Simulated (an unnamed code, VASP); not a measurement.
**One calculation of CdH2O2, two programs**

INCAR

```
SYSTEM = CdH2O2
  PREC = Accurate
  ENCUT = 520
  EDIFF = 1E-6
  ISMEAR = 0
  SIGMA = 0.05
  LREAL = .FALSE.
  LASPH = .TRUE.
  NELM = 80
  ALGO = Normal
  ISIF = 2
  LWAVE = .FALSE.
  LCHARG = .FALSE.
  GGA = PS
  NBANDS = 21
```

File KPOINTS:

```
Automatic mesh
0
G
  9 9 6
  0 0 0
```

Contents of POSCAR:

```
CdH2O2
1.0
    3.5682588542      0.0000000000      0.0000000000
   -1.7841294271      3.0902028150      0.0000000000
    0.0000000000      0.0000000000      4.6429792900
Cd H O
1 2 2
Direct
    0.0000000000      0.0000000000      0.0000000000
    0.6666666667      0.3333333333      0.5509607200
    0.3333333333      0.6666666667      0.4490392800
    0.6666666667      0.3333333333      0.7593720000
    0.3333333333      0.6666666667      0.2406280000
```

Input for the unnamed code:

```yaml
crystal:
  lattice:
    - [3.5682588542, 0.0, 0.0]
    - [-1.7841294271, 3.090202815, 0.0]
    - [0.0, 0.0, 4.64297929]
  atoms:
    - { symbol: Cd, position: [0.0, 0.0, 0.0] }
    - { symbol: H, position: [0.6666666667, 0.3333333333, 0.55096072] }
    - { symbol: H, position: [0.3333333333, 0.6666666667, 0.44903928] }
    - { symbol: O, position: [0.6666666667, 0.3333333333, 0.759372] }
    - { symbol: O, position: [0.3333333333, 0.6666666667, 0.240628] }
basis:
  ecutwfc: 420
kpoints:
  mp_grid: { grid: [9, 9, 6] }
hamiltonian:
  xc: pbesol
scf:
  occupations: { method: gaussian, width: 0.05 }
output:
  forces: true
  stress: true
  eigenvalues: true
```

Change from the starting cell: strain +0.015 along x and y, +0.000 along z, atoms carried along.

Alike in both runs: task single point; functional PBEsol; k mesh 9 × 9 × 6; occupations gaussian, width 0.05 eV; no spin polarisation.

|  | VASP | unnamed code |
| --- | --- | --- |
| version | VASP 6.6.1 | unnamed code |
| potentials or method | VASP PAW PBE potentials, release 64 (Cd, H, O) | scalar-relativistic, plane waves, PAW |
| plane-wave cutoff (eV) | 520 | 420 |
| valence electrons in the cell | 26 | 34 |

The unnamed code gave:

- gap on the k mesh at the Fermi level (eV): 1.55
- least direct gap on the mesh (eV): 1.91
- pressure (GPa): -3.0
- traceless stress, the component that is largest in VASP (GPa): 2.95
- rms of the force components (eV/Å): 0.348

Problem. What did VASP give for the same quantities?

Solution. gap on the k mesh at the Fermi level (eV): 1.54; least direct gap on the mesh (eV): 1.90; pressure (GPa): -2.3; traceless stress, the component that is largest in VASP (GPa): 3.38; rms of the force components (eV/Å): 0.399.

VASP's potentials were made for PBE, not for PBEsol. Atom by atom the forces differ by 0.060 eV/Å (rms over components). VASP's potentials hold 26 valence electrons a cell and the unnamed code's 34, so a difference there can come from the potentials and not from the codes.
